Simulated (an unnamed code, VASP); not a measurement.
Au: VASP beside the unnamed code

```
Au
1.0
    -3.31454    3.31454   -3.31454
     3.31454   -3.31454   -3.31454
    -3.31454   -3.31454    3.31454
Au
8
Direct
  0.50000 0.50000 0.44513
  0.50000 0.50000 0.00000
  0.00000 0.50000 0.50000
  0.00000 0.50000 0.00000
  0.50000 0.00000 0.50000
  0.50000 0.00000 0.00000
  0.00000 0.00000 0.50000
  0.00000 0.00000 0.00000
```

Alike in both runs: task single point; functional PBEsol; k mesh 10 × 10 × 10; occupations gaussian, width 0.15 eV; no spin polarisation.

|  | VASP | unnamed code |
| --- | --- | --- |
| version | VASP 6.6.1 | unnamed code |
| potentials or method | VASP PAW PBE potentials, release 64 (Au) | scalar-relativistic, plane waves, PAW |
| plane-wave cutoff (eV) | 520 | 420 |
| valence electrons in the cell | 88 | 152 |

|  | VASP | unnamed code | unnamed code less VASP |
| --- | --- | --- | --- |
| gap on the k mesh at the Fermi level (eV) | none | none | - |
| pressure (GPa) | -7.8 | -7.6 | +0.20 |
| traceless stress, the component that is largest in VASP (GPa) | 0.93 | 0.94 | +0.004 |
| rms of the force components (eV/Å) | 0.603 | 0.607 | +0.0039 |

VASP's potentials were made for PBE, not for PBEsol. Atom by atom the forces differ by 0.004 eV/Å (rms over components). A gap of «none» marks a metal or a gap that the smearing closes. With one functional, cell and mesh, what is left measures potentials, basis and numerics. VASP's potentials hold 88 valence electrons a cell and the unnamed code's 152, so a difference there can come from the potentials and not from the codes.

Spin-orbit coupling is off throughout.

Time and hardware:

|  | VASP | unnamed code |
| --- | --- | --- |
| wall time | not given | 66 s |
| run on | 1 core | 2 threads |
| processor | Intel Xeon 6975P-C (Granite Rapids) | Arm Neoverse V1 |
| launch command | `mpirun -np 1 vasp_std > vasp.out` | `dft run input.yaml --threads 2 --pin off --max-ram 5120MiB --backend cpu --events-out ev --progress --plain --runs-dir out` |

Each time is that of a single run on a shared host, so it is rough. A time includes anything else that the run computed. The unnamed code was a development build. These times show the scale of the cost.
